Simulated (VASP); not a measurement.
A run of VASP 6.6.1 is set up as follows.

Contents of INCAR:

```
PREC = Accurate
ENCUT = 700
EDIFF = 1E-6
ISMEAR = -1
SIGMA = 0.02
LREAL = False
LASPH = True
NELM = 120
ALGO = Normal
ISIF = 2
LWAVE = False
LCHARG = False
GGA = PS
NBANDS = 36
GGA_COMPAT = False
```

Contents of KPOINTS:

```
Automatic mesh
0
Gamma
  8 8 11
```

POSCAR

```
TaN
1.0
    5.1910000000      0.0000000000      0.0000000000
   -2.5955000000      4.4955378710      0.0000000000
    0.0000000000      0.0000000000      2.9080000000
Ta N
3 3
Direct
    0.6666666667      0.3333333333      0.5000000000
    0.3333333333      0.6666666667      0.5000000000
    0.0000000000      0.0000000000      0.0000000000
    0.0000000000      0.5000000000      0.0000000000
    0.5000000000      0.5000000000      0.0000000000
    0.5000000000      0.0000000000      0.0000000000
```

Potentials or basis: VASP PAW PBE potentials, release 64 (Ta_sv_GW, N).

Launch:

```sh
$ cat potpaw_PBE.64/Ta_sv_GW/POTCAR potpaw_PBE.64/N/POTCAR > POTCAR
$ mpirun -np 1 vasp_std > vasp.out
```

Task: Estimate the pressure.

Result: 1.1 GPa.

Task: Estimate the band gap on the k mesh.

Result: Zero (bands 27 and 28 overlap by 2.14 eV).

Stress tensor (GPa, compression positive):
```
1.30 0.00 0.00
0.00 1.30 0.00
0.00 0.00 0.63
```

Caveat: the PAW data sets were made with another functional, which shifts forces and pressure a little; spin-orbit coupling is left out, which moves the levels of the heavy elements.

The PBEsol single point behind this (6 atoms in its input) took 8.6 min (wall time) on one MPI rank of Intel Xeon Platinum 8488C (Sapphire Rapids). The host was shared with other jobs, which can slow a run.
